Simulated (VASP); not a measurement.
A run of VASP 6.6.1 is set up as follows.

The input POSCAR:

```
H18CO10
1.0
    7.3304170000      0.0000000000      0.0000000000
    0.0000000000      7.3304170000      0.0000000000
    0.0000000000      0.0000000000      7.3304170000
O H C
10 18 1
Direct
    1.0750275189      0.3341283313      0.6033763154
    0.4355004633      0.4163201084      0.5188517925
    0.3456010756      0.6797294069      0.2417597798
    0.0117046547      0.5583584126      0.3100778578
    0.3933609780      0.6265946398      0.8625293759
    0.9031955481      0.9401511537      0.2366986762
    0.0484692753      0.8183981894      0.8784084180
    0.6559517692      0.9122946212      0.9341624085
    0.0842789708      0.2951128155     -0.0211447725
    0.3625578190      0.1727596124     -0.0798317476
    1.0326561231      0.4202625853      0.5026589892
    1.0303233772      0.2213243803      0.5633785909
    0.3119467828      0.3572920886      0.5468447429
    0.5168737331      0.3201864232      0.5080338540
    0.3841800541      0.6436195922      0.1243312625
    0.4166475113      0.6082327922      0.3319183615
    0.1313022165      0.6059273299      0.2895060404
   -0.0064934914      0.4882805439      0.2018848314
    0.2808571463      0.6772056760      0.8248507554
    0.4236048236      0.5265184777      0.7715659287
    0.7942112979      0.9271368873      0.1569897047
    0.9034001749      0.8156425480      0.2988779492
    0.0565315725      0.8554902129      1.0005706360
   -0.0755891513      0.8550127503      0.8559949591
    0.5890524373      0.8001045507      0.9086113382
    0.5632967401      1.0054680382      0.9295924093
    0.0908406711      0.3360927489     -0.1413698566
    0.2074097558      0.1295833511      0.1511100937
    0.2261399317      0.1896754305      0.0192758475
```

INCAR.step1

```
PREC = Accurate ; ENCUT = 580
ISMEAR = -1 ; SIGMA = 0.02
LREAL = False ; LASPH = True
NELM = 120 ; NBANDS = 61
GGA = PE ; ALGO = Normal
EDIFF = 1E-5 ; LWAVE = True
LCHARG = False ; GGA_COMPAT = False
```

The input INCAR.step2:

```
PREC = Accurate ; ENCUT = 580
EDIFF = 1E-6 ; ISMEAR = -1
SIGMA = 0.02 ; LREAL = False
LASPH = True ; NELM = 120
ALGO = Normal ; ISIF = 2
LWAVE = False ; LCHARG = True
METAGGA = R2SCAN ; LMIXTAU = True
LELF = True ; LVHAR = True
NBANDS = 61 ; ISTART = 1
GGA_COMPAT = False
```

Contents of KPOINTS:

```
Automatic mesh
0
Gamma
  1 1 1
```

Potentials or basis: VASP PAW PBE potentials, release 64 (O, H, C).

Command:

```console
$ cat potpaw_PBE.64/O/POTCAR potpaw_PBE.64/H/POTCAR potpaw_PBE.64/C/POTCAR > POTCAR
$ cp INCAR.step1 INCAR
$ mpirun -np 1 vasp_gam > vasp.out
$ cp INCAR.step2 INCAR
$ mpirun -np 1 vasp_gam > vasp.out
```

**Question.** What does it give for the largest force?

**Answer.** 3.065 eV/Å.

**Question.** Predict the pressure.

**Answer.** -0.1 GPa.

Stress tensor (GPa, compression positive):
```
-0.39 -0.06  0.61
-0.06 -0.37  0.16
 0.61  0.16  0.48
```

Caveat: the k points lie up to 0.86 Å⁻¹ apart, too coarse for converged energies, forces and pressures; the PAW data sets were made with another functional, which shifts forces and pressure a little.

Timing: the r2SCAN single point behind this (29 atoms in its input) needed 4.9 min (wall time) on one MPI rank of Intel Xeon 8481C. The host was shared with other jobs.
